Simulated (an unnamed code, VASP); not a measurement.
**One calculation of CeO2, two programs**

```
Ce O
1.0
     0.00000    2.73214    2.73214
     2.73214    0.00000    2.73214
     2.73214    2.73214    0.00000
Ce O
1 2
Cartesian
  0.0000 0.0000 0.0000
  1.3661 1.3661 1.3661
  4.0982 4.0982 4.0982
```

Alike in both runs: functional PBE; k mesh 8 × 8 × 8; occupations gaussian, width 0.02 eV; no spin polarisation.

The unnamed code relaxed the structure, and its values are those at the end. VASP's run is a single point on that final structure, the one shown.

```csv
,VASP,unnamed code
version,VASP 6.6.1,unnamed code
potentials or method,"VASP PAW PBE potentials, release 64 (Ce, O), cutoff 520 eV","scalar-relativistic, all-electron LAPW"
```

```tsv
	VASP	unnamed code	unnamed code less VASP
gap on the k mesh at the Fermi level (eV)	1.86	1.92	+0.056
least direct gap on the mesh (eV)	1.96	2.02	+0.058
pressure (GPa)	0.1	0.0	-0.10
```

The unnamed code ran all-electron here, and VASP with PAW potentials.

Neither program's run includes spin-orbit coupling.

Run times:

- unnamed code: 49 s of wall time on 1 thread of an AMD EPYC 7R43 (Zen 3), started by `dft run input.yaml --threads 1 --pin off --max-ram 3072MiB --backend cpu --events-out ev --progress --plain --runs-dir out`.

Each time is that of a single run on a shared host, so it is rough. The unnamed code's time covers its whole relaxation, of 5 steps. The unnamed code was a development build.
